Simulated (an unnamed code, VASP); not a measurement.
**One calculation of Si7Ge, two programs**

```
Si Ge
1.0
     5.46540    0.00000    0.00000
     0.00000    5.46540    0.00000
     0.00000    0.00000    5.46540
Si Ge
7 1
Direct
  0.25262 0.25262 0.25262
  0.00000 0.50000 0.50000
  0.50000 0.50000 0.00000
  0.50000 0.00000 0.50000
  0.74738 0.25262 0.74738
  0.74738 0.74738 0.25262
  0.25262 0.74738 0.74738
  0.96831 0.96831 0.96831
```

Alike in both runs: task single point; functional PBEsol; k mesh 6 × 6 × 6; occupations gaussian, width 0.03 eV; no spin polarisation.

```csv
,VASP,unnamed code
version,VASP 6.6.1,unnamed code
potentials or method,"VASP PAW PBE potentials, release 64 (Si, Ge_d)","scalar-relativistic, plane waves, PAW"
plane-wave cutoff (eV),520,420
valence electrons in the cell,42,42
```

```csv
,VASP,unnamed code,unnamed code less VASP
gap on the k mesh at the Fermi level (eV),0.14,0.14,+0.005
least direct gap on the mesh (eV),0.24,0.24,+0.002
pressure (GPa),0.3,0.2,-0.07
"traceless stress, the component that is largest in VASP (GPa)",-1.17,-1.18,-0.008
rms of the force components (eV/Å),0.621,0.624,+0.0022
```

VASP's potentials were made for PBE, not for PBEsol. Atom by atom the forces differ by 0.004 eV/Å (rms over components). The functional is the same, so the differences come from potentials, cutoffs and numerics.

Run times:

- unnamed code: 8.8 s of wall time on 2 threads of an Arm Neoverse V1, started by `dft run input.yaml --threads 2 --pin off --max-ram 5120MiB --backend cpu --events-out ev --progress --plain --runs-dir out`.

Each time is that of a single run on a host shared with other jobs, which can slow it. A time includes anything else that the run computed. The unnamed code was a development build.
